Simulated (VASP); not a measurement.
# LiNbO3 (R-3c) in VASP: single point with LDA

Aim: the single point of LiNbO3 with LDA.

All numbers are computed with VASP 6.6.1; they aren't measurements. Logs are shortened: lines on timing, memory, paths and dates and some standing lists are left out, and cuts for length are marked.

## 1. The cell of the first run

The structure is trigonal, space group R-3c (No. 167). Conventional cell: a = 5.184 Å, b = 5.184 Å, c = 13.689 Å, α = 90.00°, β = 90.00°, γ = 120.00°. Within 2.6 Å of Li (site symmetry 32) lie 3 O at 1.98 Å. Nb (site symmetry -3) has 6 O at 1.98 Å within 2.6 Å. O (site symmetry 2) has 1 Li at 1.98 Å and 2 Nb at 1.98 Å within 2.6 Å.

## 2. Single point, LDA (strained cell)

The input, INCAR:

```
SYSTEM = LiNbO3
ALGO     = Normal         ! electronic algorithm
EDIFF    = 1E-6           ! SCF threshold, eV
ENCUT    = 750            ! plane-wave cutoff, eV
GGA      = CA             ! functional
GGA_COMPAT= .False.      
ISIF     = 2              ! what is computed and relaxed
ISMEAR   = 0              ! smearing method
LASPH    = .True.         ! aspherical terms in the spheres
LCHARG   = .True.         ! write CHGCAR
LELF     = .True.         ! ELF
LREAL    = .False.        ! projectors in reciprocal space
LVHAR    = .True.       
LWAVE    = .False.        ! write WAVECAR
NBANDS   = 45             ! bands
NELM     = 120            ! most SCF steps
PREC     = Accurate       ! precision mode
SIGMA    = 0.02           ! smearing width, eV
```

The input, KPOINTS:

```
k-points
0
Gamma
  6 6 6
  0 0 0
```

The input, POSCAR:

```
LiNbO3
1.0
    2.5920726747      1.4965338582      4.5630909606
   -2.5920726747      1.4965338582      4.5630909606
    0.0000000000     -2.9930677113      4.5630909623
Li Nb O
2 2 6
Direct
    0.7500000000      0.7500000000      0.7500000000
    0.2500000000      0.2500000000      0.2500000000
    0.5000000000      0.5000000000      0.5000000000
    0.0000000000      0.0000000000      0.0000000000
    0.6313495113      0.8686504887      0.2500000000
    0.2500000000      0.6313495113      0.8686504887
    0.8686504887      0.2500000000      0.6313495113
    0.3686504887      0.1313495113      0.7500000000
    0.7500000000      0.3686504887      0.1313495113
    0.1313495113      0.7500000000      0.3686504887
```

Potentials or basis: VASP PAW LDA potentials, release 64 (Li_sv, Nb_sv, O).

The run is started by

```console
$ cat potpaw_LDA.64/Li_sv/POTCAR potpaw_LDA.64/Nb_sv/POTCAR potpaw_LDA.64/O/POTCAR > POTCAR
$ mpirun -np 1 vasp_std > vasp.out
```

OUTCAR:

```text
SYSTEM = LiNbO3
   EDIFF = 1E-6
   ENCUT = 750
   GGA = CA
   ISIF = 2
   ISMEAR = 0
   LASPH = .True.
   LREAL = .False.
   NELM = 120
   PREC = Accurate

 ion  position               nearest neighbor table
   1  0.750  0.750  0.750-   8 1.98   9 1.98  10 1.98
   2  0.250  0.250  0.250-   5 1.98   6 1.98   7 1.98
   3  0.500  0.500  0.500-   5 1.98   8 1.98   7 1.98  10 1.98   9 1.98   6 1.98
   4  0.000  0.000  0.000-   5 1.98   8 1.98   6 1.98   9 1.98   7 1.98  10 1.98
   5  0.631  0.869  0.250-   2 1.98   3 1.98   4 1.98
   6  0.250  0.631  0.869-   2 1.98   4 1.98   3 1.98
   7  0.869  0.250  0.631-   2 1.98   3 1.98   4 1.98
   8  0.369  0.131  0.750-   1 1.98   3 1.98   4 1.98
   9  0.750  0.369  0.131-   1 1.98   4 1.98   3 1.98
  10  0.131  0.750  0.369-   1 1.98   3 1.98   4 1.98

  LATTYP: Found a trigonal (rhomboedric) cell.
 ALAT       =     5.4571286822
 COS(alpha) =     0.5487720908

  Lattice vectors:

 A1 = (   2.5920726747,   1.4965338582,   4.5630909606)
 A2 = (  -2.5920726747,   1.4965338582,   4.5630909606)
 A3 = (   0.0000000000,  -2.9930677113,   4.5630909623)

Analysis of symmetry for initial positions (statically):
=====================================================================
 Subroutine PRICEL returns:
 Original cell was already a primitive cell.

 Routine SETGRP: Setting up the symmetry group for a
 trigonal (rhombohedral) supercell.

 Subroutine GETGRP returns: Found 12 space group operations
 (whereof  6 operations were pure point group operations)
 out of a pool of 12 trial point group operations.

The static configuration has the point symmetry S_6 .
 The point group associated with its full space group is D_3d.

Analysis of symmetry for dynamics (positions and initial velocities):
=====================================================================
 Subroutine PRICEL returns:
 Original cell was already a primitive cell.

 Routine SETGRP: Setting up the symmetry group for a
 trigonal (rhombohedral) supercell.

 Subroutine GETGRP returns: Found 12 space group operations
 (whereof  6 operations were pure point group operations)
 out of a pool of 12 trial point group operations.

The dynamic configuration has the point symmetry S_6 .
 The point group associated with its full space group is D_3d.

 Subroutine INISYM returns: Found 12 space group operations
 (whereof  6 operations are pure point group operations),
 and found     1 'primitive' translations

----------------------------------------------------------------------------------------

                                     Primitive cell

  volume of cell :     106.2048

  direct lattice vectors                    reciprocal lattice vectors
     2.592072675  1.496533858  4.563090961     0.192895826  0.111368457  0.073049899
    -2.592072675  1.496533858  4.563090961    -0.192895826  0.111368457  0.073049899
     0.000000000 -2.993067711  4.563090962     0.000000000 -0.222736914  0.073049899

  length of vectors
     5.457128682  5.457128682  5.457128682     0.234409942  0.234409942  0.234409942

  position of ions in fractional coordinates (direct lattice)
     0.750000000  0.750000000  0.750000000
     0.250000000  0.250000000  0.250000000
     0.500000000  0.500000000  0.500000000
     0.000000000  0.000000000  0.000000000
     0.631349511  0.868650489  0.250000000
     0.250000000  0.631349511  0.868650489
     0.868650489  0.250000000  0.631349511
     0.368650489  0.131349511  0.750000000
     0.750000000  0.368650489  0.131349511
     0.131349511  0.750000000  0.368650489

  ion indices of the primitive-cell ions
   primitive index   ion index
                 1           1
                 2           2
                 3           3
                 4           4
                 5           5
                 6           6
                 7           7
                 8           8
                 9           9
                10          10

----------------------------------------------------------------------------------------

 KPOINTS: k-points

Automatic generation of k-mesh.
 Grid dimensions read from file:
 generate k-points for:    6    6    6

 Generating k-lattice:

  Cartesian coordinates                     Fractional coordinates (reciprocal lattice)
     0.032149304  0.018561410  0.012174983     0.166666667 -0.000000000  0.000000000
    -0.032149304  0.018561410  0.012174983    -0.000000000  0.166666667  0.000000000
     0.000000000 -0.037122819  0.012174983    -0.000000000 -0.000000000  0.166666667

  Length of vectors
     0.039068324  0.039068324  0.039068324

  Shift w.r.t. Gamma in fractional coordinates (k-lattice)
     0.000000000  0.000000000  0.000000000

 Subroutine IBZKPT returns following result:
 ===========================================

 Found     32 irreducible k-points:

 Following reciprocal coordinates:
            Coordinates               Weight
  0.000000  0.000000  0.000000      1.000000
  0.166667  0.000000  0.000000      6.000000
  0.333333 -0.000000  0.000000      6.000000
  0.500000  0.000000  0.000000      3.000000
  0.166667  0.166667  0.000000      6.000000
  0.333333  0.166667  0.000000     12.000000
[... 16 lines left out ...]
  0.500000  0.500000  0.166667      6.000000
 -0.333333  0.500000  0.166667     12.000000
 [... further k-points ...]
   k-points           NKPTS =     32   k-points in BZ     NKDIM =     32   number of bands    NBANDS=     45
   number of dos      NEDOS =    301   number of ions     NIONS =     10
   total plane-waves  NPLWV = 125000
   dimension x,y,z NGX =    50 NGY =   50 NGZ =   50
   dimension x,y,z NGXF=   100 NGYF=  100 NGZF=  100
   ions per type =               2   2   6
   NGX,Y,Z   is equivalent  to a cutoff of  15.23, 15.23, 15.23 a.u.
   NGXF,Y,Z  is equivalent  to a cutoff of  30.46, 30.46, 30.46 a.u.
 SYSTEM =  LiNbO3
   PREC   = accura    normal or accurate (medium, high low for compatibility)
   ISTART =      0    job   : 0-new  1-cont  2-samecut
   ICHARG =      2    charge: 1-file 2-atom 10-const
   ISPIN  =      1    spin polarized calculation?
   LNONCOLLINEAR =      F non collinear calculations
   LSORBIT =      F    spin-orbit coupling
   LASPH  =      T    aspherical Exc in radial PAW
   ENCUT  =  750.0 eV  55.12 Ry    7.42 a.u.  12.19 12.19 12.19*2*pi/ulx,y,z
   NELM   =    120;   NELMIN=  2; NELMDL= -5     # of ELM steps
   EDIFF  = 0.1E-05   stopping-criterion for ELM
   LREAL  =      F    real-space projection
   EDIFFG = 0.1E-04   stopping-criterion for IOM
   NSW    =      0    number of steps for IOM
   IBRION =     -1    ionic relax: 0-MD 1-quasi-New 2-CG
   NFREE  =      0    steps in history (QN), initial steepest desc. (CG)
   ISIF   =      2    stress and relaxation
   ISYM   =      2    0-nonsym 1-usesym 2-fastsym
   POTIM  = 0.5000    time-step for ionic-motion
   TEBEG  =    0.0;   TEEND  =   0.0 temperature during run
   PSTRESS=    0.0 pullay stress
   NELECT =      68.0000    total number of electrons
   NUPDOWN=      -1.0000    fix difference up-down
   EMIN   =  10.00;   EMAX   =-10.00  energy-range for DOS
   EFERMI =   0.00;   METHOD = LEGACY
   ISMEAR =     0;   SIGMA  =   0.02  broadening in eV -4-tet -1-fermi 0-gaus
   EFERMI_NEDOS =   21; number of points for ismear=-14 and -15
   IALGO  =     38    algorithm
   IMIX   =      4    mixing-type and parameters
     AMIX     =   0.40;   BMIX     =  1.00
     AMIX_MAG =   1.60;   BMIX_MAG =  1.00
  volume/ion in A,a.u.               =      10.62        71.67
  Fermi-wavevector in a.u.,A,eV,Ry     =   1.411009  2.666420 27.088468  1.990946
  Thomas-Fermi vector in A             =   2.532904
   LORBIT       =      0    0 simple, 1 ext, 2 COOP (PROOUT), +10 PAW based schemes
   GGA     = CA    functional components
   LHFCALC =     F    Hartree Fock is set to
   AEXX    =    0.0000 exact exchange contribution
   IVDW    =     0    specifies the selected vdW correction
   LEPSILON=     F    determine dielectric tensor
   LRPA    =     F    only Hartree local field effects (RPA)
 non-spin polarized calculation
 Gauss-broadening in eV      SIGMA  =   0.02
  energy-cutoff  :      750.00
  volume of cell :      106.20
 maximum number of plane-waves:      4982
 NGX is ok and might be reduce to    50

 number of electron      67.9999995 magnetization

 Free energy of the ion-electron system (eV)
  ---------------------------------------------------
  ext. energy  EPLUGINS =         0.00000000
  ---------------------------------------------------
  free energy    TOTEN  =       -87.34632071 eV

  energy without entropy =      -87.34632071  energy(sigma->0) =      -87.34632071

 E-fermi :   3.7246     XC(G=0): -11.3280

 val. band max:        3.4795679886   @ k =  -0.1667   0.1667   0.0000
 cond. band min:       5.9753996650   @ k =   0.5000   0.5000   0.0000
 fundamental gap:      2.4958316764
 Fermi energy:         3.7246012145

 k-point     1 :       0.0000    0.0000    0.0000
  band No.  band energies     occupation
      1     -50.5579      2.00000
      2     -50.5415      2.00000
      3     -38.2609      2.00000
      4     -38.2585      2.00000
      5     -27.0013      2.00000
      6     -27.0013      2.00000
[... 37 lines left out ...]
     44      14.2966      0.00000
     45      14.3775      0.00000

 k-point     2 :       0.1667    0.0000    0.0000
  band No.  band energies     occupation
      1     -50.5568      2.00000
      2     -50.5426      2.00000
      3     -38.2607      2.00000
      4     -38.2586      2.00000
      5     -26.9907      2.00000
      6     -26.9901      2.00000
[... 1048 lines left out ...]
 k-point    24 :      -0.3333    0.5000    0.1667
  band No.  band energies     occupation
      1     -50.5510      2.00000
      2     -50.5483      2.00000
      3     -38.2600      2.00000
      4     -38.2595      2.00000
      5     -27.0148      2.00000
      6     -27.0100      2.00000
[... 37 lines left out ...]
     44      13.1771      0.00000
     45      13.5221      0.00000

 [... further k-points ...]

------------------------ aborting loop because EDIFF is reached ----------------------------------------

  FORCE on cell =-STRESS in cart. coord.  units (eV):
  Direction    XX          YY          ZZ          XY          YZ          ZX
  --------------------------------------------------------------------------------------
  -------------------------------------------------------------------------------------
  Total       -3.4426763     -3.4426763     -3.3643578      0.0000000      0.0000000     -0.0000000
  in kB      -51.9353041    -51.9353041    -50.7538112      0.0000000      0.0000000     -0.0000000
  external PRESSURE =     -51.5414731 kB  Pullay stress =       0.0000000 kB

 VOLUME and BASIS-vectors are now :
 -----------------------------------------------------------------------------
  energy-cutoff  :      750.00
  volume of cell :      106.20
      direct lattice vectors                 reciprocal lattice vectors
     2.592072675  1.496533858  4.563090961     0.192895826  0.111368457  0.073049899
    -2.592072675  1.496533858  4.563090961    -0.192895826  0.111368457  0.073049899
     0.000000000 -2.993067711  4.563090962     0.000000000 -0.222736914  0.073049899

 POSITION                                       TOTAL-FORCE (eV/Angst)
 -----------------------------------------------------------------------------------
      0.00000      0.00000     10.26695         0.000000     -0.000000     -0.000000
      0.00000      0.00000      3.42232         0.000000     -0.000000     -0.000000
      0.00000      0.00000      6.84464         0.000000     -0.000000     -0.000000
      0.00000      0.00000      0.00000         0.000000     -0.000000     -0.000000
     -0.61510      1.49653      7.98541        -0.001594     -0.000000      0.000000
     -0.98849     -1.28096      7.98541         0.000797     -0.001381      0.000000
      1.60359     -0.21557      7.98541         0.000797      0.001381     -0.000000
      0.61510     -1.49653      5.70386         0.001594     -0.000000     -0.000000
      0.98849      1.28096      5.70386        -0.000797      0.001381     -0.000000
     -1.60359      0.21557      5.70386        -0.000797     -0.001381      0.000000
 -----------------------------------------------------------------------------------
    total drift:                               -0.000000      0.000000      0.000000

  FREE ENERGIE OF THE ION-ELECTRON SYSTEM (eV)
  ---------------------------------------------------
  free  energy   TOTEN  =       -87.3463207118 eV

  energy  without entropy=      -87.3463207118  energy(sigma->0) =      -87.34632071
```

Wall time 16 min (1 thread of Oxide Virtual Turin-like, shared host); peak memory 0.37 GiB.

Results:

```yaml
Free_energy: -87.3463 eV
Pressure: -5.2 GPa
Band_gap_on_the_k_mesh: 2.50 eV (least direct gap 2.62 eV)
```

Levels at points of the mesh, in eV from the valence-band top:
```tsv
k point	band 31	band 32	band 33	band 34	band 35	band 36	band 37	band 38
(0.00, 0.00, 0.00)	-0.25	-0.22	-0.22	-0.08	2.54	2.54	2.73	4.78
(0.50, 0.00, 0.00)	-0.30	-0.30	-0.24	-0.24	4.15	4.15	4.21	4.21
(0.50, 0.50, 0.00)	-0.95	-0.43	-0.32	-0.27	2.50	3.67	4.04	4.41
(0.50, 0.50, 0.50)	-0.32	-0.32	-0.32	-0.32	4.21	4.21	4.51	4.51
```

Caveat: the cell differs from its parent crystal (strained cell); the cell stands under tension. A k mesh can miss the band edges.
